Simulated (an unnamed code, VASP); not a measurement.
## CoSi in VASP and in the unnamed code

```
Co Si
1.0
     4.43031    0.00000    0.00000
     0.00000    4.43031    0.00000
     0.00000    0.00000   27.00585
Co Si
12 12
Cartesian
  2.8577 0.6425 7.5000
  1.5726 2.8577 8.4301
  3.7878 3.7878 9.7152
  0.6425 1.5726 10.6452
  2.8577 0.6425 11.9303
  1.5726 2.8577 12.8604
  3.7878 3.7878 14.1455
  0.6425 1.5726 15.0755
  2.8577 0.6425 16.3606
  1.5726 2.8577 17.2907
  3.7878 3.7878 18.5758
  0.6425 1.5726 19.5059
  3.7356 2.9099 7.5522
  0.6948 0.6948 8.3779
  2.9099 1.5204 9.7674
  1.5204 3.7356 10.5930
  3.7356 2.9099 11.9825
  0.6948 0.6948 12.8082
  2.9099 1.5204 14.1977
  1.5204 3.7356 15.0233
  3.7356 2.9099 16.4128
  0.6948 0.6948 17.2385
  2.9099 1.5204 18.6280
  1.5204 3.7356 19.4536
```

Alike in both runs: task single point; functional PBE; k mesh 8 × 8 × 1; occupations gaussian, width 0.1 eV; no spin polarisation.

|  | VASP | unnamed code |
| --- | --- | --- |
| version | VASP 6.6.1 | unnamed code |
| potentials or method | VASP PAW PBE potentials, release 64 (Co, Si) | scalar-relativistic, plane waves, PAW |
| plane-wave cutoff (eV) | 520 | 420 |
| valence electrons in the cell | 156 | 252 |

VASP gave:

- gap on the k mesh at the Fermi level (eV): none
- rms of the force components (eV/Å): 0.307
- work function, face that differs most (eV): 4.51

Q: Which values does the unnamed code return?

A: gap on the k mesh at the Fermi level (eV): none; rms of the force components (eV/Å): 0.313; work function, face that differs most (eV): 4.51.

A gap of «none» marks a metal or a gap that the smearing closes. The functional is the same, so the differences come from potentials, cutoffs and numerics. VASP's potentials hold 156 valence electrons a cell and the unnamed code's 252, so a difference there can come from the potentials and not from the codes. The unnamed code's warnings: xc potential rough in thin density.

Cost of the runs:

|  | VASP | unnamed code |
| --- | --- | --- |
| wall time | not given | 161 s |
| run on | 1 core | 4 threads |
| processor | virtual AMD Turin | Arm Neoverse V2 |
| launch command | `mpirun -np 1 vasp_std > vasp.out` | `dft run input.yaml --threads 4 --pin off --max-ram 8192MiB --backend cpu --events-out ev --progress --plain --runs-dir out` |

Each run was timed once on a host shared with other jobs, which can slow it. A time includes anything else that the run computed. The unnamed code was a development build. These times show the scale of the cost.
